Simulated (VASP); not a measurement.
Here is a VASP 6.6.1 calculation.

Contents of INCAR:

```
PREC = Accurate
ENCUT = 400
EDIFF = 1E-6
ISMEAR = 0
SIGMA = 0.1
LREAL = False
LASPH = True
NELM = 120
ALGO = Normal
ISIF = 2
LWAVE = False
LCHARG = False
GGA = PE
NBANDS = 8
GGA_COMPAT = False
```

KPOINTS

```
Automatic mesh
0
Gamma
  10 10 10
```

File POSCAR:

```
Al
1.0
    3.9030247000      0.0000000000      0.0000000000
    0.0000000000      3.9030247000      0.0000000000
   -1.9515123500     -1.9515123500      4.3676534900
Al
1
Direct
    0.0000000000      0.0000000000      0.0000000000
```

Potentials or basis: VASP PAW PBE potentials, release 64 (Al).

Command:

```bash
$ cat potpaw_PBE.64/Al/POTCAR > POTCAR
$ mpirun -np 1 vasp_std > vasp.out
```

Q: Estimate the pressure.

A: -3.6 GPa.

Q: Predict the band gap on the k mesh.

A: Zero (an odd number of electrons rules out a gap without spin polarisation).

Stress tensor (GPa, compression positive):
```
-4.49  0.00  0.00
 0.00 -4.49  0.00
 0.00  0.00 -1.93
```

The PBE single point behind this took 47 s of wall time on one MPI rank of Intel Xeon 8259CL. The host was shared with other jobs.
